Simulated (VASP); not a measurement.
# TiCoH3 (Pm-3m) in VASP: single point with PBE

Aim: the single point of TiCoH3 with PBE.

All numbers are computed with VASP 6.6.1; they aren't measurements. Logs are shortened: lines on timing, memory, paths and dates and some standing lists are left out, and cuts for length are marked.

## 1. The cell of the first run

The structure is cubic, space group Pm-3m (No. 221). The conventional cell has a = 3.239 Å, b = 3.239 Å, c = 3.239 Å, α = 90.00°, β = 90.00°, γ = 90.00°. Ti (site symmetry m-3m) has 12 H at 2.29 Å and 8 Co at 2.81 Å within 3.0 Å. Co (site symmetry m-3m) has 6 H at 1.62 Å within 2.2 Å. H (site symmetry 4/mmm) has 2 Co at 1.62 Å within 2.2 Å.

## 2. Single point, PBE

INCAR reads:

```
SYSTEM = TiCoH3
ALGO = Normal
EDIFF = 1E-6
ENCUT = 520
GGA = PE
ISIF = 2
ISMEAR = 0
LASPH = .TRUE.
LCHARG = .FALSE.
LREAL = .FALSE.
LWAVE = .FALSE.
NBANDS = 20
NELM = 60
PREC = Accurate
SIGMA = 0.1
```

KPOINTS reads:

```
k-points
0
G
  6 6 6
  0 0 0
```

POSCAR reads:

```
TiCoH3
1.0
    3.2392282914      0.0000000000      0.0000000000
    0.0000000000      3.2392282914      0.0000000000
    0.0000000000      0.0000000000      3.2392282914
Ti Co H
1 1 3
Direct
    1.0000000000      0.0000000000      0.0000000000
    0.5000000000      0.5000000000      0.5000000000
    0.0000000000      0.5000000000      0.5000000000
    0.5000000000      0.0000000000      0.5000000000
    0.5000000000      0.5000000000      0.0000000000
```

Potentials or basis: VASP PAW PBE potentials, release 64 (Ti_sv, Co, H).

Run with:

```sh
cat potpaw_PBE.64/Ti_sv/POTCAR potpaw_PBE.64/Co/POTCAR potpaw_PBE.64/H/POTCAR > POTCAR
mpirun -np 1 vasp_std > vasp.out
```

OUTCAR:

```text
SYSTEM = TiCoH3
   EDIFF = 1E-6
   ENCUT = 520
   GGA = PE
   ISIF = 2
   ISMEAR = 0
   LASPH = .TRUE.
   LREAL = .FALSE.
   NELM = 60
   PREC = Accurate

 ion  position               nearest neighbor table
   1  0.000  0.000  0.000-   2 2.81   2 2.81   2 2.81   2 2.81   2 2.81   2 2.81   2 2.81   2 2.81

   2  0.500  0.500  0.500-   3 1.62   4 1.62   5 1.62   5 1.62   4 1.62   3 1.62   1 2.81   1 2.81
                             1 2.81   1 2.81   1 2.81   1 2.81   1 2.81   1 2.81
   3  0.000  0.500  0.500-   2 1.62   2 1.62
   4  0.500  0.000  0.500-   2 1.62   2 1.62
   5  0.500  0.500  0.000-   2 1.62   2 1.62

  LATTYP: Found a simple cubic cell.
 ALAT       =     3.2392282914

  Lattice vectors:

 A1 = (   3.2392282914,   0.0000000000,   0.0000000000)
 A2 = (   0.0000000000,   3.2392282914,   0.0000000000)
 A3 = (   0.0000000000,   0.0000000000,   3.2392282914)

Analysis of symmetry for initial positions (statically):
=====================================================================
 Subroutine PRICEL returns:
 Original cell was already a primitive cell.

 Routine SETGRP: Setting up the symmetry group for a
 simple cubic supercell.

 Subroutine GETGRP returns: Found 48 space group operations
 (whereof 48 operations were pure point group operations)
 out of a pool of 48 trial point group operations.

The static configuration has the point symmetry O_h .

Analysis of symmetry for dynamics (positions and initial velocities):
=====================================================================
 Subroutine PRICEL returns:
 Original cell was already a primitive cell.

 Routine SETGRP: Setting up the symmetry group for a
 simple cubic supercell.

 Subroutine GETGRP returns: Found 48 space group operations
 (whereof 48 operations were pure point group operations)
 out of a pool of 48 trial point group operations.

The dynamic configuration has the point symmetry O_h .

 Subroutine INISYM returns: Found 48 space group operations
 (whereof 48 operations are pure point group operations),
 and found     1 'primitive' translations

----------------------------------------------------------------------------------------

                                     Primitive cell

  volume of cell :      33.9879

  direct lattice vectors                    reciprocal lattice vectors
     3.239228291  0.000000000  0.000000000     0.308715506  0.000000000  0.000000000
     0.000000000  3.239228291  0.000000000     0.000000000  0.308715506  0.000000000
     0.000000000  0.000000000  3.239228291     0.000000000  0.000000000  0.308715506

  length of vectors
     3.239228291  3.239228291  3.239228291     0.308715506  0.308715506  0.308715506

  position of ions in fractional coordinates (direct lattice)
     0.000000000  0.000000000  0.000000000
     0.500000000  0.500000000  0.500000000
     0.000000000  0.500000000  0.500000000
     0.500000000  0.000000000  0.500000000
     0.500000000  0.500000000  0.000000000

  ion indices of the primitive-cell ions
   primitive index   ion index
                 1           1
                 2           2
                 3           3
                 4           4
                 5           5

----------------------------------------------------------------------------------------

 KPOINTS: k-points

Automatic generation of k-mesh.
 Grid dimensions read from file:
 generate k-points for:    6    6    6

 Generating k-lattice:

  Cartesian coordinates                     Fractional coordinates (reciprocal lattice)
     0.051452584  0.000000000  0.000000000     0.166666667  0.000000000  0.000000000
     0.000000000  0.051452584  0.000000000     0.000000000  0.166666667  0.000000000
     0.000000000  0.000000000  0.051452584     0.000000000  0.000000000  0.166666667

  Length of vectors
     0.051452584  0.051452584  0.051452584

  Shift w.r.t. Gamma in fractional coordinates (k-lattice)
     0.000000000  0.000000000  0.000000000

 Subroutine IBZKPT returns following result:
 ===========================================

 Found     20 irreducible k-points:

 Following reciprocal coordinates:
            Coordinates               Weight
  0.000000  0.000000  0.000000      1.000000
  0.166667  0.000000  0.000000      6.000000
  0.333333  0.000000  0.000000      6.000000
  0.500000  0.000000  0.000000      3.000000
  0.166667  0.166667  0.000000     12.000000
  0.333333  0.166667  0.000000     24.000000
[... 12 lines left out ...]
  0.500000  0.500000  0.333333      6.000000
  0.500000  0.500000  0.500000      1.000000
   k-points           NKPTS =     20   k-points in BZ     NKDIM =     20   number of bands    NBANDS=     20
   number of dos      NEDOS =    301   number of ions     NIONS =      5
   total plane-waves  NPLWV =  13824
   dimension x,y,z NGX =    24 NGY =   24 NGZ =   24
   dimension x,y,z NGXF=    48 NGYF=   48 NGZF=   48
   ions per type =               1   1   3
   NGX,Y,Z   is equivalent  to a cutoff of  12.32, 12.32, 12.32 a.u.
   NGXF,Y,Z  is equivalent  to a cutoff of  24.63, 24.63, 24.63 a.u.
 SYSTEM =  TiCoH3
   PREC   = accura    normal or accurate (medium, high low for compatibility)
   ISTART =      0    job   : 0-new  1-cont  2-samecut
   ICHARG =      2    charge: 1-file 2-atom 10-const
   ISPIN  =      1    spin polarized calculation?
   LNONCOLLINEAR =      F non collinear calculations
   LSORBIT =      F    spin-orbit coupling
   LASPH  =      T    aspherical Exc in radial PAW
   ENCUT  =  520.0 eV  38.22 Ry    6.18 a.u.   6.02  6.02  6.02*2*pi/ulx,y,z
   NELM   =     60;   NELMIN=  2; NELMDL= -5     # of ELM steps
   EDIFF  = 0.1E-05   stopping-criterion for ELM
   LREAL  =      F    real-space projection
   EDIFFG = 0.1E-04   stopping-criterion for IOM
   NSW    =      0    number of steps for IOM
   IBRION =     -1    ionic relax: 0-MD 1-quasi-New 2-CG
   NFREE  =      0    steps in history (QN), initial steepest desc. (CG)
   ISIF   =      2    stress and relaxation
   ISYM   =      2    0-nonsym 1-usesym 2-fastsym
   POTIM  = 0.5000    time-step for ionic-motion
   TEBEG  =    0.0;   TEEND  =   0.0 temperature during run
   PSTRESS=    0.0 pullay stress
   NELECT =      24.0000    total number of electrons
   NUPDOWN=      -1.0000    fix difference up-down
   EMIN   =  10.00;   EMAX   =-10.00  energy-range for DOS
   EFERMI =   0.00;   METHOD = LEGACY
   ISMEAR =     0;   SIGMA  =   0.10  broadening in eV -4-tet -1-fermi 0-gaus
   EFERMI_NEDOS =   21; number of points for ismear=-14 and -15
   IALGO  =     38    algorithm
   IMIX   =      4    mixing-type and parameters
     AMIX     =   0.40;   BMIX     =  1.00
     AMIX_MAG =   1.60;   BMIX_MAG =  1.00
  volume/ion in A,a.u.               =       6.80        45.87
  Fermi-wavevector in a.u.,A,eV,Ry     =   1.457819  2.754879 28.915605  2.125237
  Thomas-Fermi vector in A             =   2.574576
   LORBIT       =      0    0 simple, 1 ext, 2 COOP (PROOUT), +10 PAW based schemes
   GGA     = PE    functional components
   LHFCALC =     F    Hartree Fock is set to
   AEXX    =    0.0000 exact exchange contribution
   IVDW    =     0    specifies the selected vdW correction
   LEPSILON=     F    determine dielectric tensor
   LRPA    =     F    only Hartree local field effects (RPA)
 non-spin polarized calculation
 Gauss-broadening in eV      SIGMA  =   0.10
  energy-cutoff  :      520.00
  volume of cell :       33.99
 maximum number of plane-waves:       931
   NGX = 13   NGY = 13   NGZ = 13

 number of electron      23.9999992 magnetization

 Free energy of the ion-electron system (eV)
  ---------------------------------------------------
  ext. energy  EPLUGINS =         0.00000000
  ---------------------------------------------------
  free energy    TOTEN  =       -26.15350466 eV

  energy without entropy =      -26.13744981  energy(sigma->0) =      -26.14547723

 E-fermi :   9.0088     XC(G=0): -12.2538

 val. band max:        8.9259641067   @ k =   0.1667   0.1667   0.0000
 cond. band min:       9.0370819640   @ k =   0.1667   0.1667   0.1667
 fundamental gap:      0.1111178573
 Fermi energy:         9.0087556604

 k-point     1 :       0.0000    0.0000    0.0000
  band No.  band energies     occupation
      1     -48.4739      2.00000
      2     -24.6755      2.00000
      3     -24.6755      2.00000
      4     -24.6755      2.00000
      5      -2.6823      2.00000
      6       2.2969      2.00000
[... 12 lines left out ...]
     19      15.1295      0.00000
     20      15.1295      0.00000

 k-point     2 :       0.1667    0.0000    0.0000
  band No.  band energies     occupation
      1     -48.4709      2.00000
      2     -24.7122      2.00000
      3     -24.6727      2.00000
      4     -24.6727      2.00000
      5      -2.2816      2.00000
      6       2.3077      2.00000
[... 12 lines left out ...]
     19      15.1617      0.00000
     20      16.3291      0.00000

 k-point     3 :       0.3333    0.0000    0.0000
  band No.  band energies     occupation
      1     -48.4650      2.00000
      2     -24.7848      2.00000
      3     -24.6670      2.00000
      4     -24.6670      2.00000
      5      -1.2045      2.00000
      6       1.9816      2.00000
[... 12 lines left out ...]
     19      17.4379      0.00000
     20      17.4379      0.00000

 k-point     4 :       0.5000    0.0000    0.0000
  band No.  band energies     occupation
      1     -48.4621      2.00000
      2     -24.8208      2.00000
      3     -24.6642      2.00000
      4     -24.6642      2.00000
      5      -0.2259      2.00000
      6       1.2980      2.00000
[... 12 lines left out ...]
     19      19.7537      0.00000
     20      19.7537      0.00000

 k-point     5 :       0.1667    0.1667    0.0000
  band No.  band energies     occupation
      1     -48.4680      2.00000
      2     -24.7110      2.00000
      3     -24.7062      2.00000
      4     -24.6697      2.00000
      5      -1.8957      2.00000
      6       2.4550      2.00000
[... 12 lines left out ...]
     19      15.9599      0.00000
     20      17.8527      0.00000

 k-point     6 :       0.3333    0.1667    0.0000
  band No.  band energies     occupation
      1     -48.4622      2.00000
      2     -24.7797      2.00000
      3     -24.7013      2.00000
      4     -24.6639      2.00000
      5      -0.8670      2.00000
      6       2.2137      2.00000
[... 12 lines left out ...]
     19      17.8640      0.00000
     20      18.4980      0.00000

 k-point     7 :       0.5000    0.1667    0.0000
  band No.  band energies     occupation
      1     -48.4593      2.00000
      2     -24.8149      2.00000
      3     -24.6977      2.00000
      4     -24.6610      2.00000
      5       0.0335      2.00000
      6       1.6268      2.00000
[... 12 lines left out ...]
     19      18.5123      0.00000
     20      19.7636      0.00000
[... 185 lines left out ...]
 k-point    16 :       0.5000    0.5000    0.1667
  band No.  band energies     occupation
      1     -48.4483      2.00000
      2     -24.7930      2.00000
      3     -24.7930      2.00000
      4     -24.6838      2.00000
      5       1.2331      2.00000
      6       3.0658      2.00000
[... 12 lines left out ...]
     19      16.1048      0.00000
     20      16.7017      0.00000

 k-point    17 :       0.3333    0.3333    0.3333
  band No.  band energies     occupation
      1     -48.4484      2.00000
      2     -24.7592      2.00000
      3     -24.7551      2.00000
      4     -24.7551      2.00000
      5       1.1513      2.00000
      6       2.8433      2.00000
[... 12 lines left out ...]
     19      16.0034      0.00000
     20      16.3763      0.00000

 k-point    18 :       0.5000    0.3333    0.3333
  band No.  band energies     occupation
      1     -48.4456      2.00000
      2     -24.7891      2.00000
      3     -24.7532      2.00000
      4     -24.7511      2.00000
      5       1.7416      2.00000
      6       2.7968      2.00000
[... 12 lines left out ...]
     19      14.7195      0.00000
     20      15.7446      0.00000

 k-point    19 :       0.5000    0.5000    0.3333
  band No.  band energies     occupation
      1     -48.4428      2.00000
      2     -24.7843      2.00000
      3     -24.7843      2.00000
      4     -24.7481      2.00000
      5       2.1692      2.00000
      6       2.8833      2.00000
[... 12 lines left out ...]
     19      14.4455      0.00000
     20      15.2929      0.00000

 k-point    20 :       0.5000    0.5000    0.5000
  band No.  band energies     occupation
      1     -48.4401      2.00000
      2     -24.7800      2.00000
      3     -24.7800      2.00000
      4     -24.7800      2.00000
      5       2.7950      2.00000
      6       2.7950      2.00000
[... 12 lines left out ...]
     19      14.3038      0.00000
     20      14.3038      0.00000

------------------------ aborting loop because EDIFF is reached ----------------------------------------

  FORCE on cell =-STRESS in cart. coord.  units (eV):
  Direction    XX          YY          ZZ          XY          YZ          ZX
  --------------------------------------------------------------------------------------
  -------------------------------------------------------------------------------------
  Total       -0.0083423     -0.0083423     -0.0083423     -0.0000000     -0.0000000      0.0000000
  in kB       -0.3932530     -0.3932530     -0.3932530     -0.0000000     -0.0000000      0.0000000
  external PRESSURE =      -0.3932530 kB  Pullay stress =       0.0000000 kB

 VOLUME and BASIS-vectors are now :
 -----------------------------------------------------------------------------
  energy-cutoff  :      520.00
  volume of cell :       33.99
      direct lattice vectors                 reciprocal lattice vectors
     3.239228291  0.000000000  0.000000000     0.308715506  0.000000000  0.000000000
     0.000000000  3.239228291  0.000000000     0.000000000  0.308715506  0.000000000
     0.000000000  0.000000000  3.239228291     0.000000000  0.000000000  0.308715506

 POSITION                                       TOTAL-FORCE (eV/Angst)
 -----------------------------------------------------------------------------------
      0.00000      0.00000      0.00000         0.000000      0.000000      0.000000
      1.61961      1.61961      1.61961         0.000000      0.000000      0.000000
      0.00000      1.61961      1.61961         0.000000      0.000000      0.000000
      1.61961      0.00000      1.61961         0.000000      0.000000      0.000000
      1.61961      1.61961      0.00000         0.000000      0.000000      0.000000
 -----------------------------------------------------------------------------------
    total drift:                                0.000000      0.000000     -0.000000

  FREE ENERGIE OF THE ION-ELECTRON SYSTEM (eV)
  ---------------------------------------------------
  free  energy   TOTEN  =       -26.1535046600 eV

  energy  without entropy=      -26.1374498074  energy(sigma->0) =      -26.14547723
```

Wall time 22 s (1 thread of Oxide Virtual Turin-like, shared host); peak memory 0.11 GiB.

What came out:

```
Free energy            : -26.1535 eV
Pressure               : 0.0 GPa
Band gap on the k mesh : zero (bands 12 and 13 overlap by 0.24 eV)
```

Caveat: the run has no spin polarisation. Spin polarisation is off, so any magnetic state and its effect on volume and gap are missing.

The gap in the log of VASP goes by the Fermi energy; the results here count the filled bands.